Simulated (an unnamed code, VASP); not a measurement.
## Two plane-wave programs on TiHSe2

Contents of INCAR:

```
SYSTEM = TiHSe2
  PREC = Accurate
  ENCUT = 400
  EDIFF = 1E-6
  ISMEAR = 0
  SIGMA = 0.1
  LREAL = .False.
  LASPH = .True.
  NELM = 200
  ALGO = Normal
  ISIF = 2
  LWAVE = .False.
  LCHARG = .True.
  ISPIN = 2
  MAGMOM = 0 0 0 1
  LORBIT = 11
  LMAXMIX = 4
  LDIPOL = .True.
  IDIPOL = 3
  DIPOL = 0.5 0.5 0.317
  GGA = PE
  IVDW = 12
  LELF = .True.
  LVHAR = .True.
  LVACPOTAV = .True.
  NBANDS = 24
  GGA_COMPAT = .False.
  NELMDL = -8
```

The input KPOINTS:

```
Automatic mesh
0
Gamma
  9 9 1
  0 0 0
```

The input POSCAR:

```
TiHSe2
1.0
    3.4841060086      0.0000000000      0.0000000000
   -1.7420530043      3.0173243129      0.0000000000
    0.0000000000      0.0000000000     20.1284963018
Ti Se H
1 2 1
Direct
    0.0000000000      0.0000000000      0.2764363551
    0.3333333333      0.6666666667      0.3541494702
    0.6666666667      0.3333333333      0.1987232399
    0.6666666667      0.3333333333      0.4371164229
```

Input for the unnamed code:

```yaml
crystal:
  lattice:
    - [3.4841060086, 0.0, 0.0]
    - [-1.7420530043, 3.0173243129, 0.0]
    - [0.0, 0.0, 20.1284963018]
  atoms:
    - { symbol: Ti, position: [0.0, 0.0, 0.2764363551] }
    - { symbol: Se, position: [0.3333333333, 0.6666666667, 0.3541494702] }
    - { symbol: Se, position: [0.6666666667, 0.3333333333, 0.1987232399] }
    - { symbol: H, position: [0.6666666667, 0.3333333333, 0.4371164229], spin: 1.0 }
basis:
  ecutwfc: 420
kpoints:
  mp_grid: { grid: [9, 9, 1] }
hamiltonian:
  xc: pbe
  dispersion: d3bj
scf:
  occupations: { method: gaussian, width: 0.1 }
output:
  forces: true
  eigenvalues: true
  populations: true
magnetization:
  spin_polarized: true
efield:
  axis: 3
  dipole_correction: true
  ramp_width: 0.04
```

Alike in both runs: task single point; functional PBE; dispersion D3(BJ); k mesh 9 × 9 × 1; occupations gaussian, width 0.1 eV; collinear spin.

|  | VASP | unnamed code |
| --- | --- | --- |
| version | VASP 6.6.1 | unnamed code |
| potentials or method | VASP PAW PBE potentials, release 64 (Ti_sv, Se, H), cutoff 400 eV | scalar-relativistic, plane waves, PAW |
| valence electrons in the cell | 25 | 45 |

```tsv
	VASP	unnamed code	unnamed code less VASP
gap on the k mesh at the Fermi level (eV)	none	none	-
rms of the force components (eV/Å)	0.109	0.104	-0.0055
net moment per atom (μB)	0.25	0.25	0.000
size of the moment on the site where the two differ most (μB)	0.32	0.67	+0.345
work function, face that differs most (eV)	5.35	5.35	-0.002
```

Site moments also hang on the region over which each program counts them. Atom by atom the forces differ by 0.010 eV/Å (rms over components). A gap of «none» marks a metal or a gap that the smearing closes. VASP's potentials hold 25 valence electrons a cell and the unnamed code's 45, so a difference there can come from the potentials and not from the codes. The unnamed code's warnings: stability check not made.

Time and hardware:

|  | unnamed code | VASP |
| --- | --- | --- |
| wall time | 19 s | not given |
| run on | 1 thread | 1 core |
| processor | Arm Neoverse V2 | Intel Xeon 8259CL |
| launch command | `dft run input.yaml --threads 1 --pin off --max-ram 3072MiB --backend cpu --events-out ev --progress --plain --runs-dir out` | `mpirun -np 1 vasp_std > vasp.out` |

Each run was timed once on a shared host, so it is rough. A run may also have computed things that aren't shown. The unnamed code was a development build.
